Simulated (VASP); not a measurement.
# Fe (I4/mmm) in VASP: a series of runs, part 3 of 3

VASP 6.6.1. Earlier steps stand in the parts before.

**5. Single point, PBE, collinear spin, antiferromagnetic start (9.50 Å³/atom)**

This run uses another cell than the first one, of 9.50 Å³/atom.

INCAR reads:

```
PREC = Accurate
ENCUT = 690
EDIFF = 1E-6
ISMEAR = -1
SIGMA = 0.05
LREAL = False
LASPH = True
NELM = 200
ALGO = Normal
ISIF = 2
LWAVE = False
LCHARG = False
ISPIN = 2
MAGMOM = 1.537 -1.537
LORBIT = 11
LMAXMIX = 4
GGA = PE
NBANDS = 27
GGA_COMPAT = False
```

KPOINTS reads:

```
regular mesh
0
Gamma
  15 15 10
```

POSCAR reads:

```
Fe
1.0
    2.3203931785      0.0000000000      0.0000000000
    0.0000000000      2.3203931785      0.0000000000
    0.0000000000      0.0000000000      3.5275952330
Fe
2
Direct
    1.0000000000      1.0000000000      0.0000000000
    0.5000000000      0.5000000000      0.5000000000
```

Potentials or basis: VASP PAW PBE potentials, release 64 (Fe_sv).

Run with:

```console
$ cat potpaw_PBE.64/Fe_sv/POTCAR > POTCAR
$ mpirun -np 1 vasp_std > vasp.out
```

OUTCAR:

```text
PREC = Accurate
   ENCUT = 690
   EDIFF = 1E-6
   ISMEAR = -1
   LREAL = False
   LASPH = True
   NELM = 200
   ISIF = 2
   ISPIN = 2
   LORBIT = 11
   GGA = PE

 ion  position               nearest neighbor table
   1  0.000  0.000  0.000-   2 2.41   2 2.41   2 2.41   2 2.41   2 2.41   2 2.41   2 2.41   2 2.41

   2  0.500  0.500  0.500-   1 2.41   1 2.41   1 2.41   1 2.41   1 2.41   1 2.41   1 2.41   1 2.41

  LATTYP: Found a simple tetragonal cell.
 ALAT       =     2.3203931785
 C/A-ratio  =     1.5202575433

  Lattice vectors:

 A1 = (   2.3203931785,   0.0000000000,   0.0000000000)
 A2 = (   0.0000000000,   2.3203931785,   0.0000000000)
 A3 = (   0.0000000000,   0.0000000000,   3.5275952330)

Analysis of symmetry for initial positions (statically):
=====================================================================
 Subroutine PRICEL returns following result:

  LATTYP: Found a body centered tetragonal cell.
 ALAT       =     2.3203931785
 C/A-ratio  =     1.5202575433
[... 12 lines left out ...]
 Subroutine GETGRP returns: Found 16 space group operations
 (whereof 16 operations were pure point group operations)
 out of a pool of 16 trial point group operations.

The static configuration has the point symmetry D_4h.

Analysis of symmetry for dynamics (positions and initial velocities):
=====================================================================
 Subroutine PRICEL returns following result:

  LATTYP: Found a body centered tetragonal cell.
 ALAT       =     2.3203931785
 C/A-ratio  =     1.5202575433
[... 12 lines left out ...]
 Subroutine GETGRP returns: Found 16 space group operations
 (whereof 16 operations were pure point group operations)
 out of a pool of 16 trial point group operations.

The dynamic configuration has the point symmetry D_4h.

Analysis of structural, dynamic, and magnetic symmetry:
=====================================================================
 Subroutine PRICEL returns following result:

  LATTYP: Found a body centered tetragonal cell.
 ALAT       =     2.3203931785
 C/A-ratio  =     1.5202575433
[... 12 lines left out ...]
 Subroutine GETGRP returns: Found 16 space group operations
 (whereof 16 operations were pure point group operations)
 out of a pool of 16 trial point group operations.

The overall configuration has the point symmetry D_4h.

 Subroutine INISYM returns: Found 16 space group operations
 (whereof 16 operations are pure point group operations),
 and found     2 'primitive' translations

----------------------------------------------------------------------------------------

                                     Primitive cell

  volume of cell :       9.4967

  direct lattice vectors                    reciprocal lattice vectors
     1.160196589 -1.160196589 -1.763797616     0.430961446  0.000000000 -0.283479236
    -1.160196589  1.160196589 -1.763797617     0.000000000  0.430961446 -0.283479236
     1.160196589  1.160196589  1.763797617     0.430961446  0.430961446  0.000000000

  length of vectors
     2.408961246  2.408961246  2.408961246     0.515837421  0.515837421  0.609471522

  position of ions in fractional coordinates (direct lattice)
     0.000000000  0.000000000  0.000000000

  ion indices of the primitive-cell ions
[... 66 lines left out ...]
   ISTART =      0    job   : 0-new  1-cont  2-samecut
   ICHARG =      2    charge: 1-file 2-atom 10-const
   ISPIN  =      2    spin polarized calculation?
   LNONCOLLINEAR =      F non collinear calculations
   LSORBIT =      F    spin-orbit coupling
   LASPH  =      T    aspherical Exc in radial PAW
   ENCUT  =  690.0 eV  50.71 Ry    7.12 a.u.   4.97  4.97  7.56*2*pi/ulx,y,z
   NELM   =    200;   NELMIN=  2; NELMDL= -5     # of ELM steps
   EDIFF  = 0.1E-05   stopping-criterion for ELM
   LREAL  =      F    real-space projection
   EDIFFG = 0.1E-04   stopping-criterion for IOM
   NSW    =      0    number of steps for IOM
   IBRION =     -1    ionic relax: 0-MD 1-quasi-New 2-CG
   NFREE  =      0    steps in history (QN), initial steepest desc. (CG)
   ISIF   =      2    stress and relaxation
   ISYM   =      2    0-nonsym 1-usesym 2-fastsym
   POTIM  = 0.5000    time-step for ionic-motion
   TEBEG  =    0.0;   TEEND  =   0.0 temperature during run
   PSTRESS=    0.0 pullay stress
   NELECT =      32.0000    total number of electrons
   NUPDOWN=      -1.0000    fix difference up-down
   EMIN   =  10.00;   EMAX   =-10.00  energy-range for DOS
   EFERMI =   0.00;   METHOD = LEGACY
   ISMEAR =    -1;   SIGMA  =   0.05  broadening in eV -4-tet -1-fermi 0-gaus
   EFERMI_NEDOS =   21; number of points for ismear=-14 and -15
   IALGO  =     38    algorithm
   IMIX   =      4    mixing-type and parameters
     AMIX     =   0.40;   BMIX     =  1.00
     AMIX_MAG =   1.60;   BMIX_MAG =  1.00
  volume/ion in A,a.u.               =       9.50        64.09
  Fermi-wavevector in a.u.,A,eV,Ry     =   1.948009  3.681202 51.630535  3.794737
  Thomas-Fermi vector in A             =   2.976112
   LORBIT       =     11    0 simple, 1 ext, 2 COOP (PROOUT), +10 PAW based schemes
   GGA     = PE    functional components
   LHFCALC =     F    Hartree Fock is set to
   AEXX    =    0.0000 exact exchange contribution
   IVDW    =     0    specifies the selected vdW correction
   LEPSILON=     F    determine dielectric tensor
   LRPA    =     F    only Hartree local field effects (RPA)
 spin polarized calculation
  energy-cutoff  :      690.00
  volume of cell :       18.99
 maximum number of plane-waves:       797
 NGX is ok and might be reduce to    20

 number of electron      32.0000040 magnetization      -0.0000000

 number of electron      32.0000040 magnetization       0.0000000

 Free energy of the ion-electron system (eV)
  ---------------------------------------------------
  ext. energy  EPLUGINS =         0.00000000
  ---------------------------------------------------
  free energy    TOTEN  =       -16.32297847 eV

  energy without entropy =      -16.30411735  energy(sigma->0) =      -16.31354791

 E-fermi :  15.3541     XC(G=0): -14.8931

 val. band max:       15.3468456748   @ k =   0.2667   0.0667   0.3000
 cond. band min:      15.3541296094   @ k =   0.2000   0.0000   0.4000
 fundamental gap:      0.0072839347
 Fermi energy:        15.3541058174

 spin component 1

 k-point     1 :       0.0000    0.0000    0.0000
  band No.  band energies     occupation
      1     -72.5900      1.00000
      2     -71.3134      1.00000
      3     -38.6772      1.00000
      4     -38.3951      1.00000
      5     -38.3951      1.00000
      6     -37.3262      1.00000
[... 709 lines left out ...]
     26      38.2858      0.00000
     27      39.7098      0.00000

 [... further k-points ...]

 spin component 2

 k-point     1 :       0.0000    0.0000    0.0000
  band No.  band energies     occupation
      1     -72.5900      1.00000
      2     -71.3134      1.00000
      3     -38.6772      1.00000
      4     -38.3951      1.00000
      5     -38.3951      1.00000
      6     -37.3262      1.00000
[... 709 lines left out ...]
     26      38.2858      0.00000
     27      39.7098      0.00000

 [... further k-points ...]

------------------------ aborting loop because EDIFF is reached ----------------------------------------

  FORCE on cell =-STRESS in cart. coord.  units (eV):
  Direction    XX          YY          ZZ          XY          YZ          ZX
  --------------------------------------------------------------------------------------
  -------------------------------------------------------------------------------------
  Total        4.4290421      4.4290421      3.0122288     -0.0000000     -0.0000000     -0.0000000
  in kB      373.6099887    373.6099887    254.0952987     -0.0000000     -0.0000000     -0.0000000
  external PRESSURE =     333.7717587 kB  Pullay stress =       0.0000000 kB

 VOLUME and BASIS-vectors are now :
 -----------------------------------------------------------------------------
  energy-cutoff  :      690.00
  volume of cell :       18.99
      direct lattice vectors                 reciprocal lattice vectors
     2.320393178  0.000000000  0.000000000     0.430961446  0.000000000  0.000000000
     0.000000000  2.320393178  0.000000000     0.000000000  0.430961446  0.000000000
     0.000000000  0.000000000  3.527595233     0.000000000  0.000000000  0.283479236

 POSITION                                       TOTAL-FORCE (eV/Angst)
 -----------------------------------------------------------------------------------
      0.00000      0.00000      0.00000        -0.000000     -0.000000     -0.000000
      1.16020      1.16020      1.76380         0.000000      0.000000      0.000000
 -----------------------------------------------------------------------------------
    total drift:                               -0.000000      0.000000      0.000000

  FREE ENERGIE OF THE ION-ELECTRON SYSTEM (eV)
  ---------------------------------------------------
  free  energy   TOTEN  =       -16.3229784695 eV

  energy  without entropy=      -16.3041173450  energy(sigma->0) =      -16.31354791

 total charge

# of ion       s       p       d       tot
------------------------------------------
    1        2.223   6.073   5.568  13.864
    2        2.223   6.073   5.568  13.864
--------------------------------------------------
tot          4.445  12.146  11.136  27.728

 magnetization (x)

# of ion       s       p       d       tot
------------------------------------------
    1        0.008   0.010   1.053   1.071
    2       -0.008  -0.010  -1.053  -1.071
--------------------------------------------------
tot          0.000   0.000   0.000   0.000
```

stdout:

```text
POSCAR found type information on POSCAR Fe
 POSCAR found :  1 types and       2 ions
 scaLAPACK will be used
 LDA part: xc-table for (Slater+PW92), standard interpolation
 POSCAR, INCAR and KPOINTS ok, starting setup
 FFT: planning ... GRIDC
 FFT: planning ... GRID_SOFT
 FFT: planning ... GRID
 WAVECAR not read
 entering main loop
```

Wall time 97 s (1 thread of Intel Xeon 6975P-C (Granite Rapids), shared host); peak memory 0.31 GiB.

What came out:

```
Free energy                                           : -16.3230 eV
Pressure                                              : 33.4 GPa
Band gap on the k mesh                                : zero (filled and empty bands overlap)
Net moment                                            : 0.00 μB per cell
Site moments                                          : Fe +1.07, -1.07 μB
Valence electrons inside the program's atomic spheres : Fe 13.86
```

Caveat: the stress differs along the axes, from 25 to 37 GPa; the antiferromagnetic order is the one typed at the start, and another may lie lower.

**6. The runs side by side**

| level | potentials or basis | cell | k mesh | cutoff (eV) | smearing | grid for exact exchange (PRECFOCK) | share of exact exchange | screening parameter | gap on the mesh (eV) | pressure (GPa) | moment (μB) |
| --- | --- | --- | --- | --- | --- | --- | --- | --- | --- | --- | --- |
| PBE | VASP PAW PBE potentials, release 64 (Fe_sv) | a = 2.389, b = 2.389, c = 3.631 Å, 2 atoms | 15 × 15 × 10 | 690 | fermi-dirac 0.05 eV | - | - | - | none | 7.3 | 0.00 |
| PBE | VASP PAW PBE potentials, release 64 (Fe_sv) | a = 2.453, b = 2.453, c = 3.730 Å, 2 atoms | 15 × 15 × 10 | 690 | fermi-dirac 0.05 eV | - | - | - | none | -8.6 | 0.00 |
| HSE06 | VASP PAW PBE potentials, release 64 (Fe) | a = 2.421, b = 2.421, c = 3.681 Å, 2 atoms | 7 × 7 × 5 | 520 | fermi-dirac 0.1 eV | Normal | 0.25 | 0.2079 1/Å | none | 33.1 | 0.00 |
| PBE | VASP PAW PBE potentials, release 64 (Fe_sv) | a = 2.320, b = 2.320, c = 3.528 Å, 2 atoms | 15 × 15 × 10 | 690 | fermi-dirac 0.05 eV | - | - | - | none | 33.4 | 0.00 |

Alike in all rows: task single point; spin collinear, antiferromagnetic start.

Caveats: some runs use coarse meshes; the antiferromagnetic order is the one typed at the start, and another may lie lower; the cell stands under pressure (at least some runs); the cell stands under tension (at least some runs); the PAW data sets were made with another functional, which shifts forces and pressure a little (at least some runs); the stress differs along the axes, from 25 to 37 GPa (at least some runs).

Total energies depend on the potentials used, so only differences within one code and one set of settings carry meaning.

The gap in the log of VASP goes by the Fermi energy; the results here count the filled bands.